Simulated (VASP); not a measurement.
# BN (F-43m) in VASP: vibrations by perturbation theory with LDA

Aim: the vibrations by perturbation theory of BN with LDA.

Program: VASP 6.6.1. These are calculated values, not measurements. Logs are shortened: lines on timing, memory, paths and dates and some standing lists are left out, and cuts for length are marked.

## 1. The cell of the first run

It takes space group F-43m (No. 216, cubic). Conventional cell: a = 3.581 Å, b = 3.581 Å, c = 3.581 Å, α = 90.00°, β = 90.00°, γ = 90.00°. Within 2.1 Å of B (site symmetry -43m) lie 4 N at 1.55 Å. N (site symmetry -43m) has 4 B at 1.55 Å within 2.1 Å.

## 2. Vibrations by perturbation theory, LDA

INCAR

```
  PREC = Accurate
  ENCUT = 600
  EDIFF = 1E-8
  ISMEAR = 0
  SIGMA = 0.01
  LREAL = F
  LASPH = T
  NELM = 120
  ALGO = Normal
  ISIF = 2
  LWAVE = F
  LCHARG = F
  GGA = CA
  NBANDS = 11
  IBRION = 8
  NSW = 1
  LEPSILON = T
  GGA_COMPAT = F
```

KPOINTS

```
Automatic mesh
0
Gamma
  12 12 12
```

POSCAR

```
BN
1.0
    0.0000000000      1.7902747002      1.7902747002
    1.7902747002      0.0000000000      1.7902747002
    1.7902747002      1.7902747002      0.0000000000
B N
1 1
Direct
    0.0000000000      0.0000000000      0.0000000000
    0.2500000000      0.2500000000      0.2500000000
```

Potentials or basis: VASP PAW LDA potentials, release 64 (B, N).

Started as:

```
> cat potpaw_LDA.64/B/POTCAR potpaw_LDA.64/N/POTCAR > POTCAR
> mpirun -np 1 vasp_std > vasp.out
```

OUTCAR:

```text
PREC = Accurate
   ENCUT = 600
   EDIFF = 1E-8
   ISMEAR = 0
   LREAL = F
   LASPH = T
   NELM = 120
   ISIF = 2
   GGA = CA
   IBRION = 8
   NSW = 1
   LEPSILON = T

 ion  position               nearest neighbor table
   1  0.000  0.000  0.000-   2 1.55   2 1.55   2 1.55   2 1.55
   2  0.250  0.250  0.250-   1 1.55   1 1.55   1 1.55   1 1.55

  LATTYP: Found a face centered cubic cell.
 ALAT       =     3.5805494004

  Lattice vectors:

 A1 = (   0.0000000000,   1.7902747002,   1.7902747002)
 A2 = (   1.7902747002,   0.0000000000,   1.7902747002)
 A3 = (   1.7902747002,   1.7902747002,   0.0000000000)

Analysis of symmetry for initial positions (statically):
=====================================================================
 Subroutine PRICEL returns:
 Original cell was already a primitive cell.

 Routine SETGRP: Setting up the symmetry group for a
 face centered cubic supercell.

 Subroutine GETGRP returns: Found 24 space group operations
 (whereof 24 operations were pure point group operations)
 out of a pool of 48 trial point group operations.

The static configuration has the point symmetry T_d .

Analysis of symmetry for dynamics (positions and initial velocities):
=====================================================================
 Subroutine PRICEL returns:
 Original cell was already a primitive cell.

 Routine SETGRP: Setting up the symmetry group for a
 face centered cubic supercell.

 Subroutine GETGRP returns: Found 24 space group operations
 (whereof 24 operations were pure point group operations)
 out of a pool of 48 trial point group operations.

The dynamic configuration has the point symmetry T_d .

 Subroutine INISYM returns: Found 24 space group operations
 (whereof 24 operations are pure point group operations),
 and found     1 'primitive' translations

----------------------------------------------------------------------------------------

                                     Primitive cell

  volume of cell :      11.4760

  direct lattice vectors                    reciprocal lattice vectors
     0.000000000  1.790274700  1.790274700    -0.279286749  0.279286749  0.279286749
     1.790274700  0.000000000  1.790274700     0.279286749 -0.279286749  0.279286749
     1.790274700  1.790274700  0.000000000     0.279286749  0.279286749 -0.279286749

  length of vectors
     2.531830761  2.531830761  2.531830761     0.483738838  0.483738838  0.483738838

  position of ions in fractional coordinates (direct lattice)
     0.000000000  0.000000000  0.000000000
     0.250000000  0.250000000  0.250000000

  ion indices of the primitive-cell ions
   primitive index   ion index
                 1           1
                 2           2

----------------------------------------------------------------------------------------

 KPOINTS: Automatic mesh

Automatic generation of k-mesh.
 Grid dimensions read from file:
 generate k-points for:   12   12   12

 Generating k-lattice:

  Cartesian coordinates                     Fractional coordinates (reciprocal lattice)
    -0.023273896  0.023273896  0.023273896     0.083333333  0.000000000  0.000000000
[... 484 lines left out ...]
  ---------------------------------------------------
  ---------------------------------------------------
  free energy    TOTEN  =        -0.11979394 eV

  energy without entropy =       -0.11979394

------------------------ aborting loop because EDIFF is reached ----------------------------------------

--------------------------------------- Ionic step        2  -------------------------------------------

------------------------ aborting loop because EDIFF is reached ----------------------------------------

--------------------------------------- Ionic step        3  -------------------------------------------

------------------------ aborting loop because EDIFF is reached ----------------------------------------

 PIEZOELECTRIC TENSOR FIELD DIRECTION 3  (e Angst)
 -----------------------------------------------------------------------------
    -0.00033 -0.73595  0.00000           ( -0.00000 -0.01022  0.00000)
    -0.73595 -0.00033  0.00000           ( -0.01022 -0.00000  0.00000)
     0.00000  0.00000  0.00025           (  0.00000  0.00000 -0.00000)

 PIEZOELECTRIC TENSOR FIELD DIRECTION 3  (C/m^2)
 -----------------------------------------------------------------------------
    -0.00046 -1.02748  0.00000
    -1.02748 -0.00046  0.00000
     0.00000  0.00000  0.00034

--------------------------------------- Ionic step        4  -------------------------------------------

------------------------ aborting loop because EDIFF is reached ----------------------------------------

[... ionic steps 5 to 6 ...]

--------------------------------------- Ionic step        7  -------------------------------------------

 Free energy of the ion-electron system (eV)
  ---------------------------------------------------
  ---------------------------------------------------
  free energy    TOTEN  =        -0.22714252 eV

  energy without entropy =       -0.22714252

------------------------ aborting loop because EDIFF is reached ----------------------------------------

 INTERNAL STRAIN TENSOR  FOR ION    2  DIRECTION 1   (eV/Angst):
 -----------------------------------------------------------------------------
    -0.01816  0.00000  0.00000
     0.00000  0.01033 -2.85596
     0.00000 -2.85596  0.01033

 MACROSCOPIC STATIC DIELECTRIC TENSOR (including local field effects in DFT)
 ------------------------------------------------------
           4.563853     0.000000     0.000000
           0.000000     4.563853     0.000000
           0.000000     0.000000     4.563853
 ------------------------------------------------------

 PIEZOELECTRIC TENSOR (including local field effects)  for field in x, y, z        (e  Angst)
          XX          YY          ZZ          XY          YZ          ZX
  --------------------------------------------------------------------------------
  x    -0.00000    -0.00000    -0.00000     0.00000    -0.73648     0.00000
  y    -0.00000     0.00000     0.00000     0.00000     0.00000    -0.73648
  z    -0.00000    -0.00000    -0.00000    -0.73648     0.00000     0.00000

 PIEZOELECTRIC TENSOR (including local field effects)  for field in x, y, z        (C/m^2)
          XX          YY          ZZ          XY          YZ          ZX
  --------------------------------------------------------------------------------
  x    -0.00000    -0.00000    -0.00000     0.00000    -1.02822     0.00000
  y    -0.00000     0.00000     0.00000     0.00000     0.00000    -1.02822
  z    -0.00000    -0.00000    -0.00000    -1.02822     0.00000     0.00000

 BORN EFFECTIVE CHARGES (including local field effects) (in |e|, cummulative output)
 ---------------------------------------------------------------------------------
 ion    1
    1     1.87269     0.00000     0.00000
    2     0.00000     1.87269     0.00000
    3    -0.00000     0.00000     1.87269
 ion    2
    1    -1.87269     0.00000     0.00000
    2    -0.00000    -1.87269    -0.00000
    3     0.00000     0.00000    -1.87269

 INTERNAL STRAIN TENSOR FOR ION    2 for displacements in x,y,z  (eV/Angst):
          X           Y           Z          XY          YZ          ZX
  --------------------------------------------------------------------------------
  x     0.00000     0.00000     0.00000     0.00000    -2.85596     0.00000
  y    -0.00000     0.00000    -0.00000     0.00000     0.00000    -2.85596
  z     0.00000     0.00000     0.00000    -2.85596     0.00000     0.00000

 SECOND DERIVATIVES (NOT SYMMETRIZED)
 ------------------------------------
               1X          1Y          1Z          2X          2Y          2Z
  1X   -25.711202    0.000000    0.000000   25.711202    0.000000    0.000000
  1Y     0.000000  -25.711202    0.000000    0.000000   25.711202    0.000000
  1Z     0.000000    0.000000  -25.711202    0.000000    0.000000   25.711202
  2X    25.703319    0.000000    0.000000  -25.703319    0.000000    0.000000
  2Y     0.000000   25.703319    0.000000    0.000000  -25.703319    0.000000
  2Z     0.000000    0.000000   25.703319    0.000000    0.000000  -25.703319

 Eigenvectors and eigenvalues of the dynamical matrix
 ----------------------------------------------------

   1 f  =   32.092336 THz   201.642094 2PiTHz 1070.485104 cm-1   132.723178 meV
             X         Y         Z           dx          dy          dz
      0.000000  0.000000  0.000000     0.751238   -0.000000    0.000000
      0.895137  0.895137  0.895137    -0.660031    0.000000    0.000000
[... 21 lines left out ...]
   6 f/i=    0.002440 THz     0.015330 2PiTHz    0.081386 cm-1     0.010091 meV
             X         Y         Z           dx          dy          dz
      0.000000  0.000000  0.000000    -0.204395    0.412044    0.473375
      0.895137  0.895137  0.895137    -0.232640    0.468983    0.538788

--------------------------------------------------------------------------------------------------------

 MACROSCOPIC STATIC DIELECTRIC TENSOR IONIC CONTRIBUTION
 ------------------------------------------------------
           2.151068     0.000000    -0.000000
           0.000000     2.151068     0.000000
          -0.000000     0.000000     2.151068
 ------------------------------------------------------

 ELASTIC MODULI CONTR FROM IONIC RELAXATION (kBar)
 Direction    XX          YY          ZZ          XY          YZ          ZX
 --------------------------------------------------------------------------------
 XX          -0.0000     -0.0000     -0.0000      0.0000      0.0000     -0.0000
 YY          -0.0000     -0.0000     -0.0000      0.0000      0.0000      0.0000
 ZZ          -0.0000     -0.0000     -0.0000      0.0000      0.0000     -0.0000
 XY           0.0000      0.0000      0.0000    -41.4930      0.0000      0.0000
 YZ           0.0000      0.0000      0.0000      0.0000    -41.4930      0.0000
 ZX          -0.0000      0.0000     -0.0000      0.0000      0.0000    -41.4930
 --------------------------------------------------------------------------------

 PIEZOELECTRIC TENSOR IONIC CONTR  for field in x, y, z        (C/m^2)
          XX          YY          ZZ          XY          YZ          ZX
  --------------------------------------------------------------------------------
  x     0.00000    -0.00000    -0.00000     0.00000     0.28112     0.00000
  y     0.00000    -0.00000     0.00000     0.00000     0.00000     0.28112
  z    -0.00000    -0.00000     0.00000     0.28112    -0.00000     0.00000
```

It took 3.6 min on 1 thread of Intel Xeon 8481C, shared host; peak memory 0.21 GiB.

Results:

| Quantity | Value |
| --- | --- |
| Electronic dielectric tensor (diagonal) | 4.56 |
| Born charges (mean of the diagonal) | B +1.87; N -1.87 e |
| Highest phonon frequency at Γ, LO-TO splitting left out | 1070 cm⁻¹ |

Phonon frequencies in cm⁻¹ (negative: imaginary):
```tsv
q point	frequencies
(0.000, 0.000, 0.000)	0 0 0 1070 1070 1070
```

Electronic dielectric tensor:
```
4.56 0.00 0.00
0.00 4.56 0.00
0.00 0.00 4.56
```

Born effective charge tensors (e):
atom 1, B
```
1.87 0.00 0.00
0.00 1.87 0.00
0.00 0.00 1.87
```
atom 2, N
```
-1.87  0.00  0.00
 0.00 -1.87  0.00
 0.00  0.00 -1.87
```
